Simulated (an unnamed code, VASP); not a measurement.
ZrTa3Be in VASP and in the unnamed code

```xyz
5
Lattice="3.9727 0.0000 0.0000 0.0000 3.9727 0.0000 0.0000 0.0000 4.0225" Properties=species:S:1:pos:R:3 pbc="T T T"
Zr    0.0000    0.0000    0.0000
Ta    1.9864    1.9864    3.9220
Ta    0.0000    1.9864    1.9509
Ta    1.9864    0.0000    1.9509
Be    1.9864    1.9864    2.0716
```

Alike in both runs: task relaxation of cell and atoms; functional PBE; k mesh 4 × 4 × 4; occupations gaussian, width 0.1 eV; no spin polarisation.

```csv
,VASP,unnamed code
version,VASP 6.6.1,unnamed code
potentials or method,"VASP PAW PBE potentials, release 64 (Zr_sv, Ta_pv, Be), cutoff 600 eV","scalar-relativistic, plane waves, PAW"
valence electrons in the cell,47,53
```

The unnamed code gave:

```
gap on the k mesh at the Fermi level, each at its own relaxed structure (eV) : none
relaxed volume (Å³/atom)                                                     : 18.59
relaxed cell length with the largest relative difference (Å)                 : 4.912
```

Question: Which values does VASP return?

Answer: gap on the k mesh at the Fermi level, each at its own relaxed structure (eV): none; relaxed volume (Å³/atom): 18.58; relaxed cell length with the largest relative difference (Å): 4.960.

A gap of «none» marks a metal or a gap that the smearing closes. VASP's potentials hold 47 valence electrons a cell and the unnamed code's 53, so a difference there can come from the potentials and not from the codes.

The k mesh is coarse, so the values compare programs but aren't converged. Spin-orbit coupling is off throughout. Noted on VASP's run: the volume moved by over 15 %.

Run times:

- unnamed code: 50 s of wall time on 1 thread of an Arm Neoverse V2, started by `dft run input.yaml --threads 1 --pin off --max-ram 2560MiB --backend cpu --events-out ev --progress --plain --runs-dir out`.

Each run was timed once on a host shared with other jobs, which can slow it. The unnamed code's time covers its whole relaxation, of 13 steps. The unnamed code was a development build.
